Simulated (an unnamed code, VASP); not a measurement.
# Sb2S: VASP beside the unnamed code

The input POSCAR:

```
Sb2S
1.0
    0.0000000000      3.8429670000      3.8429670000
    3.8429670000      0.0000000000      3.8429670000
    3.8429670000      3.8429670000      0.0000000000
Sb S
2 1
Direct
    0.2500000000      0.2500000000      0.2500000000
    0.7500000000      0.7500000000      0.7500000000
    0.0000000000      0.0000000000      0.0000000000
```

Contents of INCAR.step1:

```
SYSTEM = Sb2S
PREC = Accurate ; ENCUT = 550
ISMEAR = -1 ; SIGMA = 0.1
LREAL = .False. ; LASPH = .True.
NELM = 120 ; NBANDS = 15
GGA = PE ; ALGO = Normal
EDIFF = 1E-5 ; LWAVE = .True.
LCHARG = .False. ; GGA_COMPAT = .False.
```

The input INCAR.step2:

```
SYSTEM = Sb2S
PREC = Accurate ; ENCUT = 550
EDIFF = 1E-6 ; ISMEAR = -1
SIGMA = 0.1 ; LREAL = .False.
LASPH = .True. ; NELM = 120
ALGO = Normal ; ISIF = 2
LWAVE = .False. ; LCHARG = .False.
METAGGA = R2SCAN ; LMIXTAU = .True.
NBANDS = 15 ; ISTART = 1
GGA_COMPAT = .False.
```

The input KPOINTS:

```
regular mesh
0
Gamma
  4 4 4
  0 0 0
```

Input for the unnamed code:

```yaml
crystal:
  lattice:
    - [0.0, 3.842967, 3.842967]
    - [3.842967, 0.0, 3.842967]
    - [3.842967, 3.842967, 0.0]
  atoms:
    - { symbol: Sb, position: [0.25, 0.25, 0.25] }
    - { symbol: Sb, position: [0.75, 0.75, 0.75] }
    - { symbol: S, position: [0.0, 0.0, 0.0] }
  symmetry: { tolerance: 0.0003 }
kpoints:
  mp_grid: { grid: [4, 4, 4], shift: [0, 0, 0] }
magnetization:
  spin_polarized: false
scf:
  occupations: { method: fermi_dirac }
hamiltonian:
  pseudopotentials: { kind: paw }
  xc: r2scan
basis:
  ecutwfc: 500
output:
  forces: true
  stress: true
  eigenvalues: true
  write_density: true
  write_potential: true
  elf: true
  volumetric_format: npy
```

Alike in both runs: task single point; functional r2SCAN; k mesh 4 × 4 × 4; no spin polarisation.

|  | VASP | unnamed code |
| --- | --- | --- |
| version | VASP 6.6.1 | unnamed code |
| potentials or method | VASP PAW PBE potentials, release 64 (Sb, S), cutoff 550 eV | PAW plane waves |
| occupations | fermi-dirac, width 0.1 eV | fermi-dirac |
| valence electrons in the cell | 16 | 36 |

The unnamed code gave:

| Property | Result |
| --- | --- |
| gap on the k mesh at the Fermi level (eV) | none |
| pressure (GPa) | -8.8 |

Problem. Estimate VASP's values.

Solution. gap on the k mesh at the Fermi level (eV): none; pressure (GPa): -8.9.

VASP's potentials were made for PBE, not for r2SCAN. A gap of «none» marks a metal or a gap that the smearing closes. VASP's potentials hold 16 valence electrons a cell and the unnamed code's 36, so a difference there can come from the potentials and not from the codes.

Neither program's run includes spin-orbit coupling.

Cost of the runs:

|  | VASP | unnamed code |
| --- | --- | --- |
| wall time | not given | 4 s |
| run on | 1 core | 1 thread |
| processor | Intel Xeon Platinum 8488C (Sapphire Rapids) | AMD EPYC 7R13 (Zen 3) |
| launch command | `mpirun -np 1 vasp_std > vasp.out` | `dft run input.yaml --threads 1 --pin off --max-ram 2560MiB --backend cpu --events-out ev --progress --plain --runs-dir out` |

Each run was timed once on a shared host, so it is rough. A time includes anything else that the run computed. The unnamed code was a development build. These times show the scale of the cost.
